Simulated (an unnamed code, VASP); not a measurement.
La in VASP and in the unnamed code

POSCAR

```
La
1.0
    3.7871652420      0.0000000000      0.0000000000
   -1.8935826210      3.2797813079      0.0000000000
    0.0000000000      0.0000000000     12.0620946415
La
4
Direct
    1.0000000000      0.0000000000      0.0000000000
    1.0000000000      0.0000000000      0.5000000000
    0.3333333333      0.6666666667      0.7500000000
    0.6666666667      0.3333333333      0.2500000000
```

File INCAR.step1:

```
SYSTEM = La
  PREC = Accurate
  ENCUT = 520
  ISMEAR = -1
  SIGMA = 0.2
  LREAL = .FALSE.
  LASPH = .TRUE.
  NELM = 100
  NBANDS = 30
  GGA = PE
  ALGO = Normal
  EDIFF = 1E-4
  LWAVE = .TRUE.
  LCHARG = .FALSE.
```

File INCAR.step2:

```
SYSTEM = La
  PREC = Accurate
  ENCUT = 520
  EDIFF = 1E-7
  ISMEAR = -1
  SIGMA = 0.2
  LREAL = .FALSE.
  LASPH = .TRUE.
  NELM = 100
  ALGO = Normal
  ISIF = 2
  LWAVE = .FALSE.
  LCHARG = .FALSE.
  METAGGA = R2SCAN
  LMIXTAU = .TRUE.
  NBANDS = 30
  ISTART = 1
```

File KPOINTS:

```
regular mesh
0
G
  10 10 3
  0 0 0
```

Input for the unnamed code:

```yaml
crystal:
  lattice:
    - [3.787165242, 0.0, 0.0]
    - [-1.893582621, 3.2797813079, 0.0]
    - [0.0, 0.0, 12.0620946415]
  atoms:
    - { symbol: La, position: [1.0, 0.0, 0.0] }
    - { symbol: La, position: [1.0, 0.0, 0.5] }
    - { symbol: La, position: [0.3333333333, 0.6666666667, 0.75] }
    - { symbol: La, position: [0.6666666667, 0.3333333333, 0.25] }
hamiltonian:
  xc: r2scan
  pseudopotentials:
    kind: paw
    paw:
      La: "pseudopotentials/La.paw"
basis:
  ecutwfc: 500
  fft_grid_basis: typed
kpoints:
  mp_grid: { grid: [10, 10, 3], shift: [0, 0, 0] }
magnetization:
  spin_polarized: false
scf:
  occupations: { method: fermi_dirac, width: 0.2 }
  lower_state_search: "off"
output:
  stress: true
```

Alike in both runs: task single point; functional r2SCAN; k mesh 10 × 10 × 3; occupations fermi-dirac, width 0.2 eV; no spin polarisation.

|  | VASP | unnamed code |
| --- | --- | --- |
| version | VASP 6.6.1 | unnamed code |
| potentials or method | VASP PAW PBE potentials, release 64 (La) | plane waves (500 eV) with PAW, scalar-relativistic |
| plane-wave cutoff (eV) | 520 | 500 |
| valence electrons in the cell | 44 | 44 |

|  | VASP | unnamed code | unnamed code less VASP |
| --- | --- | --- | --- |
| pressure (GPa) | 0.3 | 0.3 | -0.06 |
| traceless stress, the component that is largest in VASP (GPa) | 0.13 | 0.13 | +0.001 |

VASP's potentials were made for PBE, not for r2SCAN. The functional is the same, so the differences come from potentials, cutoffs and numerics.

Neither program's run includes spin-orbit coupling.

Run times:

- unnamed code: 8.8 s of wall time on 2 threads of an Intel Xeon Platinum 8488C (Sapphire Rapids), started by `dft run input.yaml --threads 2 --pin off --max-ram 5120MiB --backend cpu --events-out ev --progress --plain --runs-dir out`.

Each run was timed once on a host shared with other jobs, which can slow it. A time includes anything else that the run computed. The unnamed code was a development build. These times show the scale of the cost.
